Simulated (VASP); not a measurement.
Set up this calculation in VASP 6.6.1, as the native input.

```yaml
Task: single point
Functional: LDA
Potentials_or_basis: VASP PAW LDA potentials, release 64 (Cr_pv)
Cutoff: 520 eV
k_mesh: 11 × 11 × 6
Occupations: fermi-dirac, width 0.05 eV
Spin: collinear spin, ferromagnetic start
Starting_moments: "[3.0, 3.0] μB"
Dipole_correction: no
Further_INCAR_settings: ALGO = Normal; EDIFF = 1e-06; NBANDS = 23
```

The structure of Cr lies in POSCAR:

```
Cr
1.0
    2.7319740337      0.0000000000      0.0000000000
   -1.3659870169      2.3659589157      0.0000000000
    0.0000000000      0.0000000000      4.4392061492
Cr
2
Direct
    0.6666666667      0.3333333333      0.7500000000
    0.3333333333      0.6666666667      0.2500000000
```

This isn't the form of Cr at room conditions, which is bcc.

These files were run (other wordings do the same):

INCAR

```
PREC = Accurate
ENCUT = 520
EDIFF = 1E-6
ISMEAR = -1
SIGMA = 0.05
LREAL = False
LASPH = True
NELM = 150
ALGO = Normal
ISIF = 2
LWAVE = False
LCHARG = True
ISPIN = 2
MAGMOM = 3 3
LORBIT = 11
LMAXMIX = 4
LELF = True
LVHAR = True
NBANDS = 23
```

KPOINTS

```
regular mesh
0
Gamma
  11 11 6
```

Potentials or basis: VASP PAW LDA potentials, release 64 (Cr_pv).

Launch:

```sh
$ cat potpaw_LDA.64/Cr_pv/POTCAR > POTCAR
$ mpirun -np 1 vasp_std > vasp.out
```

Results of the run:

The pressure is -40.1 GPa and the net moment is 0.87 μB per cell. The site moments are Cr +0.40 μB and the valence electrons inside the program's atomic spheres are Cr 10.70.

Caveat: the stress differs along the axes, from -42 to -36 GPa; an empty level that is flat over the whole mesh can mark a ghost state of the potentials, or a narrow d or f band.

Wall time 79 s on 1 thread of Intel(R) Xeon(R) Platinum 8375C CPU @ 2.90GHz (Ice Lake), on a shared host, peak memory 0.17 GiB.
